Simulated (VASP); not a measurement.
Write the native input for VASP 6.6.1 that does the following.

```
Task                   : single point
Functional             : PBE
Potentials or basis    : VASP PAW PBE potentials, release 64 (Ca_sv, Y_sv, Al, C, N)
Cutoff                 : 520 eV
k mesh                 : 6 × 6 × 6
Occupations            : gaussian, width 0.1 eV
Spin                   : no spin polarisation
Dipole correction      : no
Further INCAR settings : LREAL = Auto; ALGO = Normal; EDIFF = 1e-07; NBANDS = 58
```

The structure of Ca2YAlC6N6 lies in POSCAR:

```
Ca2YAlC6N6
1.0
    0.0000000000      5.6074491927      5.6074491927
    5.6074491927      0.0000000000      5.6074491927
    5.6074491927      5.6074491927      0.0000000000
Ca Y Al C N
2 1 1 6 6
Direct
    0.2500000000      0.2500000000      0.2500000000
    0.7500000000      0.7500000000      0.7500000000
    0.0000000000      0.0000000000      0.0000000000
    0.5000000000      0.5000000000      0.5000000000
    0.7780218283      0.2219781717      0.2219781717
    0.2219781717      0.7780218283      0.2219781717
    0.2219781717      0.2219781717      0.7780218283
    0.2219781717      0.7780218283      0.7780218283
    0.7780218283      0.2219781717      0.7780218283
    0.7780218283      0.7780218283      0.2219781717
    0.6729582100      0.3270417900      0.3270417900
    0.3270417900      0.6729582100      0.3270417900
    0.3270417900      0.3270417900      0.6729582100
    0.3270417900      0.6729582100      0.6729582100
    0.6729582100      0.3270417900      0.6729582100
    0.6729582100      0.6729582100      0.3270417900
```

These files were run (other wordings do the same):

INCAR

```
ALGO     = Normal         # electronic algorithm
EDIFF    = 1E-7           # SCF threshold, eV
ENCUT    = 520            # plane-wave cutoff, eV
GGA      = PE             # functional
ISIF     = 2              # what is computed and relaxed
ISMEAR   = 0              # smearing method
LASPH    = True           # aspherical terms in the spheres
LCHARG   = True           # write CHGCAR
LELF     = True           # ELF
LREAL    = Auto         
LVHAR    = True         
LWAVE    = False          # write WAVECAR
NBANDS   = 58             # bands
NELM     = 60             # most SCF steps
PREC     = Accurate       # precision mode
SIGMA    = 0.1            # smearing width, eV
```

KPOINTS

```
k-points
0
Gamma
  6 6 6
```

Potentials or basis: VASP PAW PBE potentials, release 64 (Ca_sv, Y_sv, Al, C, N).

Command:

```console
$ cat potpaw_PBE.64/Ca_sv/POTCAR potpaw_PBE.64/Y_sv/POTCAR potpaw_PBE.64/Al/POTCAR potpaw_PBE.64/C/POTCAR potpaw_PBE.64/N/POTCAR > POTCAR
$ mpirun -np 1 vasp_std > vasp.out
```

Results of the run:

```json
{"Pressure": "0.2 GPa", "Largest force": "0.378 eV/Å", "Band gap on the k mesh": "zero (bands 44 and 45 overlap by 0.22 eV)"}
```

Run time: 14 min on 1 thread of Intel(R) Xeon(R) Platinum 8488C (Sapphire Rapids), on a shared host, peak memory 0.62 GiB.
